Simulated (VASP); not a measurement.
Write the native input for VASP 6.6.1 that does the following.

```
Task                   : relaxation of cell and atoms
Functional             : r2SCAN
Potentials or basis    : VASP PAW PBE potentials, release 64 (Ba_sv, Ti_sv, O)
Cutoff                 : 600 eV
k mesh                 : 6 × 6 × 6
Occupations            : gaussian, width 0.02 eV
Spin                   : no spin polarisation
Hubbard terms          : Ti d U = 4.0 eV
Dipole correction      : no
Further INCAR settings : ALGO = Normal; EDIFF = 1e-07; IBRION = 2; EDIFFG = -0.005; NSW = 100; ISIF = 3
```

The system is BaTiO3.

```
Ba Ti O
1.0
     3.99038    0.00000    0.00000
     0.00000    3.99038    0.00000
     0.00000    0.00000    4.10266
Ba Ti O
1 1 3
Cartesian
  1.9952 1.9952 2.3900
  0.0000 0.0000 0.4104
  0.0000 1.9952 0.2635
  1.9952 0.0000 0.2635
  0.0000 0.0000 2.2522
```

The input as run:

POSCAR

```
BaTiO3
1.0
    3.9903792100      0.0000000000      0.0000000000
    0.0000000000      3.9903792100      0.0000000000
    0.0000000000      0.0000000000      4.1026553900
Ba Ti O
1 1 3
Direct
    0.5000000000      0.5000000000      0.5825414600
    0.0000000000      0.0000000000      0.1000427000
    0.0000000000      0.5000000000      0.0642205400
    0.5000000000      0.0000000000      0.0642205400
    0.0000000000      0.0000000000      0.5489717500
```

INCAR.step1

```
PREC     = Accurate       # precision mode
ENCUT    = 600            # plane-wave cutoff, eV
ISMEAR   = 0              # smearing method
SIGMA    = 0.02           # smearing width, eV
LREAL    = False          # projectors in reciprocal space
LASPH    = True           # aspherical terms in the spheres
NELM     = 150            # most SCF steps
LMAXMIX  = 4              # l up to which the mixer works
LDAU     = True           # DFT+U
LDAUTYPE = 2            
LDAUL    = -1 2 -1        # shell
LDAUU    = 0 4 0          # U, eV
LDAUJ    = 0 0 0        
GGA      = PE             # functional
ALGO     = Normal         # electronic algorithm
EDIFF    = 1E-4           # SCF threshold, eV
LWAVE    = True           # write WAVECAR
LCHARG   = False          # write CHGCAR
```

INCAR.step2

```
PREC     = Accurate       # precision mode
ENCUT    = 600            # plane-wave cutoff, eV
EDIFF    = 1E-7           # SCF threshold, eV
ISMEAR   = 0              # smearing method
SIGMA    = 0.02           # smearing width, eV
LREAL    = False          # projectors in reciprocal space
LASPH    = True           # aspherical terms in the spheres
NELM     = 150            # most SCF steps
ALGO     = Normal         # electronic algorithm
ISIF     = 3              # what is computed and relaxed
LWAVE    = False          # write WAVECAR
LCHARG   = False          # write CHGCAR
LMAXMIX  = 4              # l up to which the mixer works
LDAU     = True           # DFT+U
LDAUTYPE = 2            
LDAUL    = -1 2 -1        # shell
LDAUU    = 0 4 0          # U, eV
LDAUJ    = 0 0 0        
LDAUPRINT= 1            
METAGGA  = R2SCAN         # meta-GGA
LMIXTAU  = True         
IBRION   = 2              # ionic algorithm
NSW      = 100            # ionic steps
EDIFFG   = -0.005         # ionic threshold
ISTART   = 1
```

KPOINTS

```
Automatic mesh
0
Gamma
  6 6 6
```

Potentials or basis: VASP PAW PBE potentials, release 64 (Ba_sv, Ti_sv, O).

Command:

```sh
$ cat potpaw_PBE.64/Ba_sv/POTCAR potpaw_PBE.64/Ti_sv/POTCAR potpaw_PBE.64/O/POTCAR > POTCAR
$ cp INCAR.step1 INCAR
$ mpirun -np 1 vasp_std > vasp.out
$ cp INCAR.step2 INCAR
$ mpirun -np 1 vasp_std > vasp.out
```

Results of the run:

* Relaxed volume: 13.10 Å³/atom
* Relaxed cell: a = 4.031 Å, b = 4.031 Å, c = 4.031 Å, α = 90.00°, β = 90.00°, γ = 90.00°
* Space group after relaxing (to 0.1 Å): Pm-3m (No. 221)
* Energy gained by relaxing: 12.6 meV/atom
* Ionic steps: 26
* Pressure after relaxing: 0.0 GPa
* Band gap on the k mesh: 2.61 eV (least direct gap 2.82 eV)

Caveat: the PAW data sets were made with another functional, which shifts forces and pressure a little; spin-orbit coupling is left out, which moves the levels of the heavy elements.

It took 88 min on 1 thread of Oxide Virtual Turin-like Processor, on a shared host, peak memory 0.23 GiB.
